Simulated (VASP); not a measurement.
The system is W.

```xyz
3
Lattice="2.7557 0.0000 0.0000 -1.3779 2.3865 0.0000 0.0000 0.0000 7.4395" Properties=species:S:1:pos:R:3 pbc="T T T"
W     0.0000    0.0000    0.0000
W     0.0000    1.5910    2.4798
W     1.3779    0.7955    4.9596
```

- Program: VASP 6.6.1
- Task: relaxation of cell and atoms
- Functional: r2SCAN
- Potentials or basis: VASP PAW PBE potentials, release 64 (W_sv)
- Cutoff: 550 eV
- k mesh: 18 × 18 × 7
- Occupations: gaussian, width 0.1 eV
- Spin: no spin polarisation

At the start: pressure 1.3 GPa; volume 16.31 Å³/atom.

**Question.** How do energy, volume and symmetry change on relaxing?

**Answer.** Over 8 steps the energy falls by 4.9 meV/atom and the volume is 16.33 Å³/atom (+0.1 %); space group R-3m (No. 166, to 0.1 Å) before and after.

The path:
```
step  energy change (eV)  largest force (eV/Å)  pressure (GPa)  volume (Å³)
   1              0.0000                0.0000            1.28        48.93
   2              0.0059                0.0000           -5.36        49.83
   3             -0.0124                0.0000           -1.72        49.31
   4             -0.0074                0.0000            3.43        48.41
   5             -0.0148                0.0000            0.06        48.99
   6             -0.0148                0.0000            0.09        48.98
   7             -0.0148                0.0000           -0.05        49.00
   8             -0.0148                0.0000            0.03        48.99
```

Final structure:
```
CELL_PARAMETERS angstrom
2.77594 0.00000 0.00000
-1.38797 2.40404 0.00000
0.00000 0.00000 7.34093
ATOMIC_POSITIONS crystal
W 0.00000 0.00000 0.00000
W 0.33333 0.66667 0.33333
W 0.66667 0.33333 0.66667
```

Caveat: the PAW data sets were made with another functional, which shifts forces and pressure a little.

Cost: the r2SCAN cell relaxation behind this (3 atoms in its input) took 30 min (wall time) on 4 MPI ranks of Intel Xeon Platinum 8488C (Sapphire Rapids). Command: `mpirun -np 4 vasp_std > vasp.out`. The host was shared with other jobs.
